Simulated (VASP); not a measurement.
# HfC (f.balt) (Fm-3m) in VASP: single point with PBEsol

Aim: the single point of HfC (f.balt) with PBEsol.

Program: VASP 6.6.1. These are calculated values, not measurements. Logs are shortened: lines on timing, memory, paths and dates and some standing lists are left out, and cuts for length are marked.

### Step 1. The cell of the first run

It takes space group Fm-3m (No. 225, cubic). Conventional cell: a = 4.607 Å, b = 4.607 Å, c = 4.607 Å, α = 90.00°, β = 90.00°, γ = 90.00°. Hf (site symmetry m-3m) has 6 C at 2.30 Å within 3.0 Å. C (site symmetry m-3m) has 6 Hf at 2.30 Å within 3.0 Å.

### Step 2. Single point, PBEsol

INCAR

```
SYSTEM = HfC
ALGO     = Normal         ! electronic algorithm
EDIFF    = 1E-6           ! SCF threshold, eV
ENCUT    = 600            ! plane-wave cutoff, eV
GGA      = PS             ! functional
GGA_COMPAT= .False.      
ISIF     = 2              ! what is computed and relaxed
ISMEAR   = 0              ! smearing method
LASPH    = .True.         ! aspherical terms in the spheres
LCHARG   = .False.        ! write CHGCAR
LREAL    = .False.        ! projectors in reciprocal space
LWAVE    = .False.        ! write WAVECAR
NBANDS   = 14             ! bands
NELM     = 120            ! most SCF steps
PREC     = Accurate       ! precision mode
SIGMA    = 0.1            ! smearing width, eV
```

KPOINTS

```
k-points
0
Gamma
  16 16 16
  0 0 0
```

POSCAR

```
HfC
1.0
    0.0000000000      2.3035767108      2.3035767108
    2.3035767108      0.0000000000      2.3035767108
    2.3035767108      2.3035767108      0.0000000000
Hf C
1 1
Direct
    0.0000000000      0.0000000000      0.0000000000
    0.5000000000      0.5000000000      0.5000000000
```

Potentials or basis: VASP PAW PBE potentials, release 64 (Hf_pv, C).

On the command line:

```bash
> cat potpaw_PBE.64/Hf_pv/POTCAR potpaw_PBE.64/C/POTCAR > POTCAR
> mpirun -np 1 vasp_std > vasp.out
```

OUTCAR:

```text
SYSTEM = HfC
   EDIFF = 1E-6
   ENCUT = 600
   GGA = PS
   ISIF = 2
   ISMEAR = 0
   LASPH = .True.
   LREAL = .False.
   NELM = 120
   PREC = Accurate

 ion  position               nearest neighbor table
   1  0.000  0.000  0.000-   2 2.30   2 2.30   2 2.30   2 2.30   2 2.30   2 2.30
   2  0.500  0.500  0.500-   1 2.30   1 2.30   1 2.30   1 2.30   1 2.30   1 2.30

  LATTYP: Found a face centered cubic cell.
 ALAT       =     4.6071534216

  Lattice vectors:

 A1 = (   0.0000000000,   2.3035767108,   2.3035767108)
 A2 = (   2.3035767108,   0.0000000000,   2.3035767108)
 A3 = (   2.3035767108,   2.3035767108,   0.0000000000)

Analysis of symmetry for initial positions (statically):
=====================================================================
 Subroutine PRICEL returns:
 Original cell was already a primitive cell.

 Routine SETGRP: Setting up the symmetry group for a
 face centered cubic supercell.

 Subroutine GETGRP returns: Found 48 space group operations
 (whereof 48 operations were pure point group operations)
 out of a pool of 48 trial point group operations.

The static configuration has the point symmetry O_h .

Analysis of symmetry for dynamics (positions and initial velocities):
=====================================================================
 Subroutine PRICEL returns:
 Original cell was already a primitive cell.

 Routine SETGRP: Setting up the symmetry group for a
 face centered cubic supercell.

 Subroutine GETGRP returns: Found 48 space group operations
 (whereof 48 operations were pure point group operations)
 out of a pool of 48 trial point group operations.

The dynamic configuration has the point symmetry O_h .

 Subroutine INISYM returns: Found 48 space group operations
 (whereof 48 operations are pure point group operations),
 and found     1 'primitive' translations

----------------------------------------------------------------------------------------

                                     Primitive cell

  volume of cell :      24.4477

  direct lattice vectors                    reciprocal lattice vectors
     0.000000000  2.303576711  2.303576711    -0.217053766  0.217053766  0.217053766
     2.303576711  0.000000000  2.303576711     0.217053766 -0.217053766  0.217053766
     2.303576711  2.303576711  0.000000000     0.217053766  0.217053766 -0.217053766

  length of vectors
     3.257749426  3.257749426  3.257749426     0.375948150  0.375948150  0.375948150

  position of ions in fractional coordinates (direct lattice)
     0.000000000  0.000000000  0.000000000
     0.500000000  0.500000000  0.500000000

  ion indices of the primitive-cell ions
   primitive index   ion index
                 1           1
                 2           2

----------------------------------------------------------------------------------------

 KPOINTS: k-points

Automatic generation of k-mesh.
 Grid dimensions read from file:
 generate k-points for:   16   16   16

 Generating k-lattice:

  Cartesian coordinates                     Fractional coordinates (reciprocal lattice)
    -0.013565860  0.013565860  0.013565860     0.062500000  0.000000000  0.000000000
     0.013565860 -0.013565860  0.013565860     0.000000000  0.062500000  0.000000000
     0.013565860  0.013565860 -0.013565860     0.000000000  0.000000000  0.062500000

  Length of vectors
     0.023496759  0.023496759  0.023496759

  Shift w.r.t. Gamma in fractional coordinates (k-lattice)
     0.000000000  0.000000000  0.000000000

 Subroutine IBZKPT returns following result:
 ===========================================

 Found    145 irreducible k-points:

 Following reciprocal coordinates:
            Coordinates               Weight
  0.000000  0.000000  0.000000      1.000000
  0.062500  0.000000  0.000000      8.000000
  0.125000  0.000000  0.000000      8.000000
  0.187500  0.000000  0.000000      8.000000
  0.250000  0.000000  0.000000      8.000000
  0.312500  0.000000  0.000000      8.000000
[... 16 lines left out ...]
 -0.125000  0.062500  0.000000     24.000000
 -0.062500  0.062500  0.000000     12.000000
 [... further k-points ...]
   k-points           NKPTS =    145   k-points in BZ     NKDIM =    145   number of bands    NBANDS=     14
   number of dos      NEDOS =    301   number of ions     NIONS =      2
   total plane-waves  NPLWV =  21952
   dimension x,y,z NGX =    28 NGY =   28 NGZ =   28
   dimension x,y,z NGXF=    56 NGYF=   56 NGZF=   56
   ions per type =               1   1
   NGX,Y,Z   is equivalent  to a cutoff of  14.29, 14.29, 14.29 a.u.
   NGXF,Y,Z  is equivalent  to a cutoff of  28.58, 28.58, 28.58 a.u.
 SYSTEM =  HfC
   PREC   = accura    normal or accurate (medium, high low for compatibility)
   ISTART =      0    job   : 0-new  1-cont  2-samecut
   ICHARG =      2    charge: 1-file 2-atom 10-const
   ISPIN  =      1    spin polarized calculation?
   LNONCOLLINEAR =      F non collinear calculations
   LSORBIT =      F    spin-orbit coupling
   LASPH  =      T    aspherical Exc in radial PAW
   ENCUT  =  600.0 eV  44.10 Ry    6.64 a.u.   6.51  6.51  6.51*2*pi/ulx,y,z
   NELM   =    120;   NELMIN=  2; NELMDL= -5     # of ELM steps
   EDIFF  = 0.1E-05   stopping-criterion for ELM
   LREAL  =      F    real-space projection
   EDIFFG = 0.1E-04   stopping-criterion for IOM
   NSW    =      0    number of steps for IOM
   IBRION =     -1    ionic relax: 0-MD 1-quasi-New 2-CG
   NFREE  =      0    steps in history (QN), initial steepest desc. (CG)
   ISIF   =      2    stress and relaxation
   ISYM   =      2    0-nonsym 1-usesym 2-fastsym
   POTIM  = 0.5000    time-step for ionic-motion
   TEBEG  =    0.0;   TEEND  =   0.0 temperature during run
   PSTRESS=    0.0 pullay stress
   NELECT =      14.0000    total number of electrons
   NUPDOWN=      -1.0000    fix difference up-down
   EMIN   =  10.00;   EMAX   =-10.00  energy-range for DOS
   EFERMI =   0.00;   METHOD = LEGACY
   ISMEAR =     0;   SIGMA  =   0.10  broadening in eV -4-tet -1-fermi 0-gaus
   EFERMI_NEDOS =   21; number of points for ismear=-14 and -15
   IALGO  =     38    algorithm
   IMIX   =      4    mixing-type and parameters
     AMIX     =   0.40;   BMIX     =  1.00
     AMIX_MAG =   1.60;   BMIX_MAG =  1.00
  volume/ion in A,a.u.               =      12.22        82.49
  Fermi-wavevector in a.u.,A,eV,Ry     =   1.359476  2.569037 25.145942  1.848175
  Thomas-Fermi vector in A             =   2.486221
   LORBIT       =      0    0 simple, 1 ext, 2 COOP (PROOUT), +10 PAW based schemes
   GGA     = PS    functional components
   LHFCALC =     F    Hartree Fock is set to
   AEXX    =    0.0000 exact exchange contribution
   IVDW    =     0    specifies the selected vdW correction
   LEPSILON=     F    determine dielectric tensor
   LRPA    =     F    only Hartree local field effects (RPA)
 non-spin polarized calculation
 Gauss-broadening in eV      SIGMA  =   0.10
  energy-cutoff  :      600.00
  volume of cell :       24.45
 maximum number of plane-waves:       869
 NGX is ok and might be reduce to    28
   NGX = 13   NGY = 13   NGZ = 13

 number of electron      13.9999999 magnetization

 Free energy of the ion-electron system (eV)
  ---------------------------------------------------
  ext. energy  EPLUGINS =         0.00000000
  ---------------------------------------------------
  free energy    TOTEN  =       -22.19666965 eV

  energy without entropy =      -22.19439992  energy(sigma->0) =      -22.19553479

 E-fermi :   5.9974     XC(G=0): -12.5576

 val. band max:        5.9963592095   @ k =   0.4375   0.3750   0.0000
 cond. band min:       6.0086529281   @ k =   0.1250   0.0625   0.0000
 fundamental gap:      0.0122937187
 Fermi energy:         5.9974115026

 k-point     1 :       0.0000    0.0000    0.0000
  band No.  band energies     occupation
      1     -23.3454      2.00000
      2     -23.3454      2.00000
      3     -23.3454      2.00000
      4      -6.4090      2.00000
      5       7.0632      0.00000
      6       7.0632      0.00000
      7       7.0632      0.00000
      8       7.3721      0.00000
      9       7.3721      0.00000
     10       7.3721      0.00000
     11       9.4701      0.00000
     12       9.4701      0.00000
     13      13.1833      0.00000
     14      17.0467      0.00000

 k-point     2 :       0.0625    0.0000    0.0000
  band No.  band energies     occupation
      1     -23.3766      2.00000
      2     -23.3483      2.00000
      3     -23.3483      2.00000
      4      -6.3050      2.00000
      5       6.2716      0.00011
      6       6.5191      0.00000
      7       6.5191      0.00000
      8       7.6091      0.00000
      9       7.6091      0.00000
     10       7.9145      0.00000
     11       9.9893      0.00000
     12       9.9893      0.00000
     13      13.4068      0.00000
     14      17.3374      0.00000

 k-point     3 :       0.1250    0.0000    0.0000
  band No.  band energies     occupation
      1     -23.4643      2.00000
      2     -23.3567      2.00000
      3     -23.3567      2.00000
      4      -6.0019      2.00000
      5       5.1917      2.00000
      6       5.6910      1.99999
      7       5.6910      1.99999
      8       7.9557      0.00000
      9       7.9557      0.00000
     10       8.3530      0.00000
     11      11.0969      0.00000
     12      11.0969      0.00000
     13      13.9884      0.00000
     14      18.1466      0.00000
[... 324 lines left out ...]
 k-point    23 :      -0.1250    0.0625    0.0000
  band No.  band energies     occupation
      1     -23.5151      2.00000
      2     -23.3852      2.00000
      3     -23.3529      2.00000
      4      -5.7785      2.00000
      5       4.6194      2.00000
      6       5.1480      2.00000
      7       5.4000      2.00000
      8       7.8347      0.00000
      9       8.5304      0.00000
     10       8.8064      0.00000
     11      10.8762      0.00000
     12      12.2800      0.00000
     13      14.4466      0.00000
     14      18.7150      0.00000

 k-point    24 :      -0.0625    0.0625    0.0000
  band No.  band energies     occupation
      1     -23.4196      2.00000
      2     -23.3656      2.00000
      3     -23.3474      2.00000
      4      -6.1358      2.00000
      5       5.6255      2.00000
      6       5.9291      1.66590
      7       6.0286      0.65886
      8       7.5388      0.00000
      9       8.2361      0.00000
     10       8.2471      0.00000
     11      10.0933      0.00000
     12      11.0203      0.00000
     13      13.7742      0.00000
     14      17.7989      0.00000

 [... further k-points ...]

------------------------ aborting loop because EDIFF is reached ----------------------------------------

  FORCE on cell =-STRESS in cart. coord.  units (eV):
  Direction    XX          YY          ZZ          XY          YZ          ZX
  --------------------------------------------------------------------------------------
  -------------------------------------------------------------------------------------
  Total       -0.0644705     -0.0644705     -0.0644705     -0.0000000      0.0000000     -0.0000000
  in kB       -4.2250655     -4.2250655     -4.2250655     -0.0000000      0.0000000     -0.0000000
  external PRESSURE =      -4.2250655 kB  Pullay stress =       0.0000000 kB

 VOLUME and BASIS-vectors are now :
 -----------------------------------------------------------------------------
  energy-cutoff  :      600.00
  volume of cell :       24.45
      direct lattice vectors                 reciprocal lattice vectors
     0.000000000  2.303576711  2.303576711    -0.217053766  0.217053766  0.217053766
     2.303576711  0.000000000  2.303576711     0.217053766 -0.217053766  0.217053766
     2.303576711  2.303576711  0.000000000     0.217053766  0.217053766 -0.217053766

 POSITION                                       TOTAL-FORCE (eV/Angst)
 -----------------------------------------------------------------------------------
      0.00000      0.00000      0.00000         0.000000     -0.000000      0.000000
      2.30358      2.30358      2.30358        -0.000000      0.000000     -0.000000
 -----------------------------------------------------------------------------------
    total drift:                                0.000000      0.000000      0.000000

  FREE ENERGIE OF THE ION-ELECTRON SYSTEM (eV)
  ---------------------------------------------------
  free  energy   TOTEN  =       -22.1966696481 eV

  energy  without entropy=      -22.1943999228  energy(sigma->0) =      -22.19553479
```

Wall time 90 s (1 thread of AMD EPYC 7R13, shared host); peak memory 0.18 GiB.

What came out:

* Free energy: -22.1967 eV
* Pressure: -0.4 GPa
* Band gap on the k mesh: zero (band 7 reaches 7.06 eV, above the bottom of band 8 at 5.60 eV)

Levels at points of the mesh, in eV from the Fermi level:
```
           k point  band 5  band 6  band 7  band 8  band 9  band 10
(0.00, 0.00, 0.00)    1.07    1.07    1.07    1.37    1.37     1.37
(0.50, 0.00, 0.00)   -6.28   -3.06   -3.06    5.48    5.48     5.97
(0.50, 0.50, 0.00)   -2.53   -1.90   -0.03   -0.03    5.48     6.97
```

Caveat: the PAW data sets were made with another functional, which shifts forces and pressure a little; spin-orbit coupling is left out, which moves the levels of the heavy elements.
